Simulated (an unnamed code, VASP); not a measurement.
Sn2H: VASP beside the unnamed code

```
Sn H
1.0
     3.39793    0.00000    0.00000
    -1.69896    2.94269    0.00000
     0.00000    0.00000   12.01451
Sn H
4 2
Direct
  0.33333 0.66667 0.88022
  0.66667 0.33333 0.11978
  0.66667 0.33333 0.38022
  0.33333 0.66667 0.61978
  0.33333 0.66667 0.25000
  0.66667 0.33333 0.75000
```

Change from the starting cell: species swapped into the TcB2 type (P6_3/mmc, No. 194).

Alike in both runs: functional PBE; k mesh 6 × 6 × 2; occupations gaussian, width 0.1 eV; no spin polarisation.

The unnamed code relaxed the structure, and its values are those at the end. VASP's run is a single point on that final structure, the one shown.

|  | VASP | unnamed code |
| --- | --- | --- |
| version | VASP 6.6.1 | unnamed code |
| potentials or method | VASP PAW PBE potentials, release 64 (Sn_d, H) | scalar-relativistic, plane waves, PAW |
| plane-wave cutoff (eV) | 520 | 420 |
| valence electrons in the cell | 58 | 58 |

```tsv
	VASP	unnamed code	unnamed code less VASP
gap on the k mesh at the Fermi level (eV)	none	none	-
pressure (GPa)	-0.1	0.0	+0.08
rms of the force components (eV/Å)	0.015	0.014	-0.0010
```

A gap of «none» marks a metal or a gap that the smearing closes.

Cost of the runs:

- unnamed code: 74 s of wall time on 1 thread of an Intel Xeon at 2.7 GHz, started by `dft run input.yaml --threads 1 --pin off --max-ram 2560MiB --backend cpu --events-out ev --progress --plain --runs-dir out`.

Each run was timed once on a host shared with other jobs, which can slow it. The unnamed code's time covers its whole relaxation, of 18 steps. The unnamed code was a development build.
